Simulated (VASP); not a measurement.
# B3P2 (R32) in VASP: relaxation of cell and atoms with PBE

Aim: the relaxation of cell and atoms of B3P2 with PBE.

Program: VASP 6.6.1. These are calculated values, not measurements. Logs are shortened: lines on timing, memory, paths and dates and some standing lists are left out, and cuts for length are marked.

### 1 The cell of the first run

Symmetry: R32, No. 155, trigonal system. The conventional cell has a = 5.429 Å, b = 5.429 Å, c = 6.536 Å, α = 90.00°, β = 90.00°, γ = 120.00°. Within 2.8 Å of B (site symmetry 2) lie 4 P at 2.12 to 2.14 Å and 4 B at 2.32 to 2.35 Å. Within 2.8 Å of P (site symmetry 3) lie 6 B at 2.12 to 2.14 Å.

The cell was generated, and may not be a known phase.

### 2 Relaxation of cell and atoms, PBE

INCAR

```
SYSTEM = B3P2
  PREC = Accurate
  ENCUT = 500
  EDIFF = 1E-7
  ISMEAR = 0
  SIGMA = 0.2
  LREAL = .FALSE.
  LASPH = .TRUE.
  NELM = 120
  ALGO = Normal
  ISIF = 3
  LWAVE = .FALSE.
  LCHARG = .FALSE.
  GGA = PE
  IBRION = 2
  NSW = 36
  EDIFFG = -0.08
  GGA_COMPAT = .FALSE.
  NELMIN = 4
```

KPOINTS

```
regular mesh
0
G
  4 4 4
  0 0 0
```

POSCAR

```
B3P2
1.0
    2.7142833200      1.5670922000      2.1785948100
   -2.7142833200      1.5670922000      2.1785948100
    0.0000000000     -3.1341844100      2.1785948100
B P
3 2
Direct
    0.5000000000      0.2500000000      0.7500000000
    0.7500000000      0.5000000000      0.2500000000
    0.2500000000      0.7500000000      0.5000000000
    0.2500000000      0.2500000000      0.2500000000
    0.7500000000      0.7500000000      0.7500000000
```

Potentials or basis: VASP PAW PBE potentials, release 64 (B, P).

Started as:

```bash
cat potpaw_PBE.64/B/POTCAR potpaw_PBE.64/P/POTCAR > POTCAR
mpirun -np 1 vasp_std > vasp.out
```

OUTCAR:

```text
SYSTEM = B3P2
   PREC = Accurate
   ENCUT = 500
   EDIFF = 1E-7
   ISMEAR = 0
   LREAL = .FALSE.
   LASPH = .TRUE.
   NELM = 120
   ISIF = 3
   GGA = PE
   IBRION = 2
   NSW = 36
   EDIFFG = -0.08
   NELMIN = 4

 ion  position               nearest neighbor table
   1  0.500  0.250  0.750-   5 2.12   4 2.12   4 2.14   5 2.14
   2  0.750  0.500  0.250-   4 2.12   5 2.12   5 2.14   4 2.14
   3  0.250  0.750  0.500-   5 2.12   4 2.12   4 2.14   5 2.14
   4  0.250  0.250  0.250-   2 2.12   3 2.12   1 2.12   3 2.14   1 2.14   2 2.14
   5  0.750  0.750  0.750-   1 2.12   3 2.12   2 2.12   3 2.14   2 2.14   1 2.14

  LATTYP: Found a trigonal (rhomboedric) cell.
 ALAT       =     3.8169866730
 COS(alpha) =    -0.0113443752

  Lattice vectors:

 A1 = (   2.7142833200,   1.5670922000,   2.1785948100)
 A2 = (  -2.7142833200,   1.5670922000,   2.1785948100)
 A3 = (   0.0000000000,  -3.1341844100,   2.1785948100)

Analysis of symmetry for initial positions (statically):
=====================================================================
 Subroutine PRICEL returns:
 Original cell was already a primitive cell.

 Routine SETGRP: Setting up the symmetry group for a
 trigonal (rhombohedral) supercell.

 Subroutine GETGRP returns: Found  6 space group operations
 (whereof  6 operations were pure point group operations)
 out of a pool of 12 trial point group operations.

The static configuration has the point symmetry D_3 .

Analysis of symmetry for dynamics (positions and initial velocities):
=====================================================================
 Subroutine PRICEL returns:
 Original cell was already a primitive cell.

 Routine SETGRP: Setting up the symmetry group for a
 trigonal (rhombohedral) supercell.

 Subroutine GETGRP returns: Found  6 space group operations
 (whereof  6 operations were pure point group operations)
 out of a pool of 12 trial point group operations.

The dynamic configuration has the point symmetry D_3 .

 Subroutine INISYM returns: Found  6 space group operations
 (whereof  6 operations are pure point group operations),
 and found     1 'primitive' translations

----------------------------------------------------------------------------------------

                                     Primitive cell

  volume of cell :      55.6003

  direct lattice vectors                    reciprocal lattice vectors
[... 73 lines left out ...]
   ISTART =      0    job   : 0-new  1-cont  2-samecut
   ICHARG =      2    charge: 1-file 2-atom 10-const
   ISPIN  =      1    spin polarized calculation?
   LNONCOLLINEAR =      F non collinear calculations
   LSORBIT =      F    spin-orbit coupling
   LASPH  =      T    aspherical Exc in radial PAW
   ENCUT  =  500.0 eV  36.75 Ry    6.06 a.u.   6.96  6.96  6.96*2*pi/ulx,y,z
   NELM   =    120;   NELMIN=  4; NELMDL= -5     # of ELM steps
   EDIFF  = 0.1E-06   stopping-criterion for ELM
   LREAL  =      F    real-space projection
   EDIFFG = -.8E-01   stopping-criterion for IOM
   NSW    =     36    number of steps for IOM
   IBRION =      2    ionic relax: 0-MD 1-quasi-New 2-CG
   NFREE  =      1    steps in history (QN), initial steepest desc. (CG)
   ISIF   =      3    stress and relaxation
   ISYM   =      2    0-nonsym 1-usesym 2-fastsym
   POTIM  = 0.5000    time-step for ionic-motion
   TEBEG  =    0.0;   TEEND  =   0.0 temperature during run
   PSTRESS=    0.0 pullay stress
   NELECT =      19.0000    total number of electrons
   NUPDOWN=      -1.0000    fix difference up-down
   EMIN   =  10.00;   EMAX   =-10.00  energy-range for DOS
   EFERMI =   0.00;   METHOD = LEGACY
   ISMEAR =     0;   SIGMA  =   0.20  broadening in eV -4-tet -1-fermi 0-gaus
   EFERMI_NEDOS =   21; number of points for ismear=-14 and -15
   IALGO  =     38    algorithm
   IMIX   =      4    mixing-type and parameters
     AMIX     =   0.40;   BMIX     =  1.00
     AMIX_MAG =   1.60;   BMIX_MAG =  1.00
  volume/ion in A,a.u.               =      11.12        75.04
  Fermi-wavevector in a.u.,A,eV,Ry     =   1.144547  2.162880 17.823460  1.309987
  Thomas-Fermi vector in A             =   2.281238
   LORBIT       =      0    0 simple, 1 ext, 2 COOP (PROOUT), +10 PAW based schemes
   GGA     = PE    functional components
   LHFCALC =     F    Hartree Fock is set to
   AEXX    =    0.0000 exact exchange contribution
   IVDW    =     0    specifies the selected vdW correction
   LEPSILON=     F    determine dielectric tensor
   LRPA    =     F    only Hartree local field effects (RPA)
 conjugate gradient relaxation of ions
 non-spin polarized calculation
 Gauss-broadening in eV      SIGMA  =   0.20
  energy-cutoff  :      500.00
  volume of cell :       55.60
 maximum number of plane-waves:      1425
   NGX = 13   NGY = 13   NGZ = 13

--------------------------------------- Ionic step        1  -------------------------------------------

 number of electron      18.9999997 magnetization

 Free energy of the ion-electron system (eV)
  ---------------------------------------------------
  ext. energy  EPLUGINS =         0.00000000
  ---------------------------------------------------
  free energy    TOTEN  =       -26.50293131 eV

  energy without entropy =      -26.46143617  energy(sigma->0) =      -26.48218374

------------------------ aborting loop because EDIFF is reached ----------------------------------------

  FORCE on cell =-STRESS in cart. coord.  units (eV):
  Direction    XX          YY          ZZ          XY          YZ          ZX
  --------------------------------------------------------------------------------------
  -------------------------------------------------------------------------------------
  Total       -6.2722132     -6.2722132      0.6792691      0.0000000     -0.0000000      0.0000000
  in kB     -180.7398646   -180.7398641     19.5737922      0.0000000     -0.0000000      0.0000000
  external PRESSURE =    -113.9686455 kB  Pullay stress =       0.0000000 kB
[... 299 lines left out ...]
--------------------------------------- Ionic step        9  -------------------------------------------

 number of electron      19.0000001 magnetization

 Free energy of the ion-electron system (eV)
  ---------------------------------------------------
  ext. energy  EPLUGINS =         0.00000000
  ---------------------------------------------------
  free energy    TOTEN  =       -27.02633386 eV

  energy without entropy =      -26.99130318  energy(sigma->0) =      -27.00881852

 E-fermi :   8.9450     XC(G=0): -11.3886

 val. band max:        8.9411628759   @ k =  -0.2500   0.2500   0.2500
 cond. band min:       8.9743549415   @ k =  -0.2500   0.5000   0.2500
 fundamental gap:      0.0331920656
 Fermi energy:         8.9449862496

 k-point     1 :       0.0000    0.0000    0.0000
  band No.  band energies     occupation
      1      -8.2980      2.00000
      2      -1.5327      2.00000
      3       0.4622      2.00000
      4       0.4622      2.00000
      5       1.0611      2.00000
      6       4.1029      2.00000
      7       4.1029      2.00000
      8       6.5383      2.00000
      9       6.8583      2.00000
     10       6.8583      2.00000
     11      10.0963      0.00000
     12      10.0963      0.00000
     13      12.3503      0.00000
[... 222 lines left out ...]
  FREE ENERGIE OF THE ION-ELECTRON SYSTEM (eV)
  ---------------------------------------------------
  free  energy   TOTEN  =       -27.0263338646 eV

  energy  without entropy=      -26.9913031835  energy(sigma->0) =      -27.00881852

 reached required accuracy - stopping structural energy minimisation
```

OSZICAR:

```text
N       E                     dE             d eps       ncg     rms          rms(c)
DAV:   1     0.497059824758E+02    0.49706E+02   -0.82244E+03   338   0.122E+03
DAV:   2    -0.228339875551E+02   -0.72540E+02   -0.70224E+02   443   0.192E+02
DAV:   3    -0.269388712166E+02   -0.41049E+01   -0.40042E+01   476   0.424E+01
[... 85 lines left out ...]
DAV:   4    -0.270263335555E+02    0.21045E-04   -0.12741E-04   428   0.750E-02    0.200E-02
DAV:   5    -0.270263341063E+02   -0.55088E-06   -0.23491E-05   423   0.376E-02    0.867E-03
DAV:   6    -0.270263340019E+02    0.10443E-06   -0.14137E-06   431   0.926E-03    0.521E-03
DAV:   7    -0.270263338611E+02    0.14086E-06   -0.25676E-07   285   0.370E-03    0.667E-04
DAV:   8    -0.270263338646E+02   -0.35066E-08   -0.44916E-08   234   0.178E-03
   9 F= -.27026334E+02 E0= -.27008819E+02  d E =-.884078E-02
```

It took 65 s on 1 thread of Intel Xeon (Emerald Rapids), shared host; peak memory 0.15 GiB.

Results:

```
Free energy                           : -27.0263 eV
Relaxed volume                        : 10.33 Å³/atom
Relaxed cell                          : a = 3.733 Å, b = 3.733 Å, c = 3.733 Å, α = 86.08°, β = 86.08°, γ = 86.08°
Space group after relaxing (to 0.1 Å) : R32 (No. 155)
Energy gained by relaxing             : 104.7 meV/atom
Ionic steps                           : 9
Pressure after relaxing               : 0.1 GPa
Largest force after relaxing          : 0.056 eV/Å
Band gap on the k mesh                : zero (an odd number of electrons rules out a gap without spin polarisation)
```

Forces in eV/Å, atoms in the order of the input:
```
B    0.028 -0.048  0.000
B    0.028  0.048  0.000
B   -0.056  0.000  0.000
P    0.000  0.000 -0.022
P    0.000  0.000  0.022
```

Stress tensor (GPa, compression positive):
```
-0.34  0.00  0.00
 0.00 -0.34  0.00
 0.00  0.00  0.88
```

The path:
| step | energy change (eV) | largest force (eV/Å) | pressure (GPa) | volume (Å³) |
| --- | --- | --- | --- | --- |
| 1 | 0.0000 | 0.3305 | -11.40 | 55.60 |
| 2 | -0.4177 | 0.2852 | 5.91 | 49.40 |
| 3 | -0.4188 | 0.2700 | 4.94 | 49.65 |
| 4 | -0.5022 | 0.2491 | 2.73 | 50.46 |
| 5 | -0.5025 | 0.2222 | 2.81 | 50.41 |
| 6 | -0.5143 | 0.2387 | -1.02 | 51.70 |
| 7 | -0.5146 | 0.2368 | -0.58 | 51.54 |
| 8 | -0.5201 | 0.1370 | -0.32 | 51.59 |
| 9 | -0.5234 | 0.0555 | 0.06 | 51.67 |

Final structure:
```yaml
crystal:
  lattice:
    - [2.54794, 1.47106, 2.29774]
    - [-2.54794, 1.47106, 2.29774]
    - [0.00000, -2.94211, 2.29774]
  atoms:
    - { symbol: B, position: [0.50000, 0.24405, 0.75595] }
    - { symbol: B, position: [0.75595, 0.50000, 0.24405] }
    - { symbol: B, position: [0.24405, 0.75595, 0.50000] }
    - { symbol: P, position: [0.25726, 0.25726, 0.25726] }
    - { symbol: P, position: [0.74274, 0.74274, 0.74274] }
```

Caveat: the k points lie up to 0.42 Å⁻¹ apart in the final cell, too coarse for converged energies and pressures of a metal; an odd number of electrons without spin polarisation forces a metal; a magnetic or distorted state may lie lower; the relaxation stopped at a loose force limit of 0.08 eV/Å, so its end isn't a converged minimum.

The gap in the log of VASP goes by the Fermi energy; the results here count the filled bands.